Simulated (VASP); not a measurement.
# KMgF3 (R-3m) in VASP: notebook

KMgF3 is run at these levels: PBEsol; tasks: single point.

Everything below comes from runs of VASP 6.6.1. Logs are shortened: lines on timing, memory, paths and dates and some standing lists are left out, and cuts for length are marked.

## Step 1: The cell of the first run

The structure is trigonal, space group R-3m (No. 166). The conventional cell has a = 6.319 Å, b = 6.319 Å, c = 5.494 Å, α = 90.00°, β = 90.00°, γ = 120.00°. Within 3.4 Å of K (site symmetry -3m) lie 12 F at 2.58 to 3.16 Å and 2 Mg at 2.75 Å. Within 2.8 Å of Mg (site symmetry -3m) lie 6 F at 2.04 Å and 2 K at 2.75 Å. Within 2.7 Å of F (site symmetry 2/m) lie 2 Mg at 2.04 Å and 2 K at 2.58 Å and 4 F at 2.58 Å.

## Step 2: Single point, PBEsol

INCAR

```
SYSTEM = KMgF3
  PREC = Accurate
  ENCUT = 600
  EDIFF = 1E-6
  ISMEAR = 0
  SIGMA = 0.05
  LREAL = .FALSE.
  LASPH = .TRUE.
  NELM = 120
  ALGO = Normal
  ISIF = 2
  LWAVE = .FALSE.
  LCHARG = .FALSE.
  GGA = PS
  NBANDS = 24
  GGA_COMPAT = .FALSE.
```

KPOINTS

```
regular mesh
0
G
  6 6 6
  0 0 0
```

POSCAR

```
KMgF3
1.0
    4.0360355723     -0.4319004856     -0.4319004856
   -0.4319004856      4.0360355723     -0.4319004856
   -0.4319004856     -0.4319004856      4.0360355723
K Mg F
1 1 3
Direct
    0.5000000000      0.5000000000      0.5000000000
    0.0000000000      0.0000000000      0.0000000000
    0.5000000000      0.0000000000      0.0000000000
    0.0000000000      0.5000000000      0.0000000000
    0.0000000000      0.0000000000      0.5000000000
```

Potentials or basis: VASP PAW PBE potentials, release 64 (K_sv, Mg, F).

Command:

```console
$ cat potpaw_PBE.64/K_sv/POTCAR potpaw_PBE.64/Mg/POTCAR potpaw_PBE.64/F/POTCAR > POTCAR
$ mpirun -np 1 vasp_std > vasp.out
```

OUTCAR:

```text
SYSTEM = KMgF3
   PREC = Accurate
   ENCUT = 600
   EDIFF = 1E-6
   ISMEAR = 0
   LREAL = .FALSE.
   LASPH = .TRUE.
   NELM = 120
   ISIF = 2
   GGA = PS

 ion  position               nearest neighbor table
   1  0.500  0.500  0.500-   3 2.58   4 2.58   5 2.58   3 2.58   4 2.58   5 2.58   2 2.75   2 2.75

   2  0.000  0.000  0.000-   3 2.04   4 2.04   5 2.04   5 2.04   4 2.04   3 2.04   1 2.75   1 2.75

   3  0.500  0.000  0.000-   2 2.04   2 2.04   1 2.58   1 2.58
   4  0.000  0.500  0.000-   2 2.04   2 2.04   1 2.58   1 2.58
   5  0.000  0.000  0.500-   2 2.04   2 2.04   1 2.58   1 2.58

  LATTYP: Found a trigonal (rhomboedric) cell.
 ALAT       =     4.0819920627
 COS(alpha) =    -0.1980352222

  Lattice vectors:

 A1 = (   4.0360355723,  -0.4319004856,  -0.4319004856)
 A2 = (  -0.4319004856,   4.0360355723,  -0.4319004856)
 A3 = (  -0.4319004856,  -0.4319004856,   4.0360355723)

Analysis of symmetry for initial positions (statically):
=====================================================================
 Subroutine PRICEL returns:
 Original cell was already a primitive cell.

 Routine SETGRP: Setting up the symmetry group for a
 trigonal (rhombohedral) supercell.

 Subroutine GETGRP returns: Found 12 space group operations
 (whereof 12 operations were pure point group operations)
 out of a pool of 12 trial point group operations.

The static configuration has the point symmetry D_3d.

Analysis of symmetry for dynamics (positions and initial velocities):
=====================================================================
 Subroutine PRICEL returns:
 Original cell was already a primitive cell.

 Routine SETGRP: Setting up the symmetry group for a
 trigonal (rhombohedral) supercell.

 Subroutine GETGRP returns: Found 12 space group operations
 (whereof 12 operations were pure point group operations)
 out of a pool of 12 trial point group operations.

The dynamic configuration has the point symmetry D_3d.

 Subroutine INISYM returns: Found 12 space group operations
 (whereof 12 operations are pure point group operations),
 and found     1 'primitive' translations

----------------------------------------------------------------------------------------

                                     Primitive cell
[... 96 lines left out ...]
   NELM   =    120;   NELMIN=  2; NELMDL= -5     # of ELM steps
   EDIFF  = 0.1E-05   stopping-criterion for ELM
   LREAL  =      F    real-space projection
   EDIFFG = 0.1E-04   stopping-criterion for IOM
   NSW    =      0    number of steps for IOM
   IBRION =     -1    ionic relax: 0-MD 1-quasi-New 2-CG
   NFREE  =      0    steps in history (QN), initial steepest desc. (CG)
   ISIF   =      2    stress and relaxation
   ISYM   =      2    0-nonsym 1-usesym 2-fastsym
   POTIM  = 0.5000    time-step for ionic-motion
   TEBEG  =    0.0;   TEEND  =   0.0 temperature during run
   PSTRESS=    0.0 pullay stress
   NELECT =      32.0000    total number of electrons
   NUPDOWN=      -1.0000    fix difference up-down
   EMIN   =  10.00;   EMAX   =-10.00  energy-range for DOS
   EFERMI =   0.00;   METHOD = LEGACY
   ISMEAR =     0;   SIGMA  =   0.05  broadening in eV -4-tet -1-fermi 0-gaus
   EFERMI_NEDOS =   21; number of points for ismear=-14 and -15
   IALGO  =     38    algorithm
   IMIX   =      4    mixing-type and parameters
     AMIX     =   0.40;   BMIX     =  1.00
     AMIX_MAG =   1.60;   BMIX_MAG =  1.00
  volume/ion in A,a.u.               =      12.67        85.47
  Fermi-wavevector in a.u.,A,eV,Ry     =   1.303962  2.464132 23.134232  1.700318
  Thomas-Fermi vector in A             =   2.434930
   LORBIT       =      0    0 simple, 1 ext, 2 COOP (PROOUT), +10 PAW based schemes
   GGA     = PS    functional components
   LHFCALC =     F    Hartree Fock is set to
   AEXX    =    0.0000 exact exchange contribution
   IVDW    =     0    specifies the selected vdW correction
   LEPSILON=     F    determine dielectric tensor
   LRPA    =     F    only Hartree local field effects (RPA)
 non-spin polarized calculation
 Gauss-broadening in eV      SIGMA  =   0.05
  energy-cutoff  :      600.00
  volume of cell :       63.33
 maximum number of plane-waves:      2138
 NGX is ok and might be reduce to    36

 number of electron      32.0000029 magnetization

 Free energy of the ion-electron system (eV)
  ---------------------------------------------------
  ext. energy  EPLUGINS =         0.00000000
  ---------------------------------------------------
  free energy    TOTEN  =       -23.86453327 eV

  energy without entropy =      -23.86453327  energy(sigma->0) =      -23.86453327

 E-fermi :  -0.8829     XC(G=0):  -9.9098

 val. band max:       -1.1087013975   @ k =   0.5000   0.5000   0.5000
 cond. band min:       5.0448845013   @ k =   0.0000   0.0000   0.0000
 fundamental gap:      6.1535858988
 Fermi energy:        -0.8829077866

 k-point     1 :       0.0000    0.0000    0.0000
  band No.  band energies     occupation
      1     -27.4412      2.00000
      2     -21.4875      2.00000
      3     -20.7322      2.00000
      4     -20.7322      2.00000
      5     -11.4516      2.00000
      6     -10.9048      2.00000
[... 637 lines left out ...]
     23      12.1153      0.00000
     24      12.4153      0.00000

 [... further k-points ...]

------------------------ aborting loop because EDIFF is reached ----------------------------------------

  FORCE on cell =-STRESS in cart. coord.  units (eV):
  Direction    XX          YY          ZZ          XY          YZ          ZX
  --------------------------------------------------------------------------------------
  -------------------------------------------------------------------------------------
  Total        0.7362753      0.7362753      0.7362753      4.0418944      4.0418944      4.0418944
  in kB       18.6282306     18.6282306     18.6282306    102.2624875    102.2624875    102.2624875
  external PRESSURE =      18.6282306 kB  Pullay stress =       0.0000000 kB

 VOLUME and BASIS-vectors are now :
 -----------------------------------------------------------------------------
  energy-cutoff  :      600.00
  volume of cell :       63.33
      direct lattice vectors                 reciprocal lattice vectors
     4.036035572 -0.431900486 -0.431900486     0.254289726  0.030472736  0.030472736
    -0.431900486  4.036035572 -0.431900486     0.030472736  0.254289726  0.030472736
    -0.431900486 -0.431900486  4.036035572     0.030472736  0.030472736  0.254289726

 POSITION                                       TOTAL-FORCE (eV/Angst)
 -----------------------------------------------------------------------------------
      1.58612      1.58612      1.58612        -0.000000      0.000000      0.000000
      0.00000      0.00000      0.00000         0.000000     -0.000000      0.000000
      2.01802     -0.21595     -0.21595         0.000000     -0.000000     -0.000000
     -0.21595      2.01802     -0.21595         0.000000     -0.000000      0.000000
     -0.21595     -0.21595      2.01802        -0.000000      0.000000     -0.000000
 -----------------------------------------------------------------------------------
    total drift:                                0.000000      0.000000     -0.000000

  FREE ENERGIE OF THE ION-ELECTRON SYSTEM (eV)
  ---------------------------------------------------
  free  energy   TOTEN  =       -23.8645332669 eV

  energy  without entropy=      -23.8645332669  energy(sigma->0) =      -23.86453327
```

stdout:

```text
POSCAR found type information on POSCAR K MgF
 POSCAR found :  3 types and       5 ions
 scaLAPACK will be used
 -----------------------------------------------------------------------------
|                                                                             |
|                                                                             |
|     You enforced a specific xc type in the INCAR file but a different       |
|     I HOPE YOU KNOW WHAT YOU ARE DOING!                                     |
|                                                                             |
 -----------------------------------------------------------------------------

 LDA part: xc-table for (Slater+PW92), standard interpolation
 POSCAR, INCAR and KPOINTS ok, starting setup
 FFT: planning ... GRIDC
 FFT: planning ... GRID_SOFT
 FFT: planning ... GRID
 WAVECAR not read
 entering main loop
```

Run time: 99 s. Hardware: 1 thread of Intel Xeon 8259CL, shared host; peak memory 0.23 GiB.

Results:

```
Free energy            : -23.8645 eV
Pressure               : 1.9 GPa
Band gap on the k mesh : 6.15 eV (least direct gap 6.24 eV)
```

Caveat: the PAW data sets were made with another functional, which shifts forces and pressure a little.

[end of part 1 of 2]
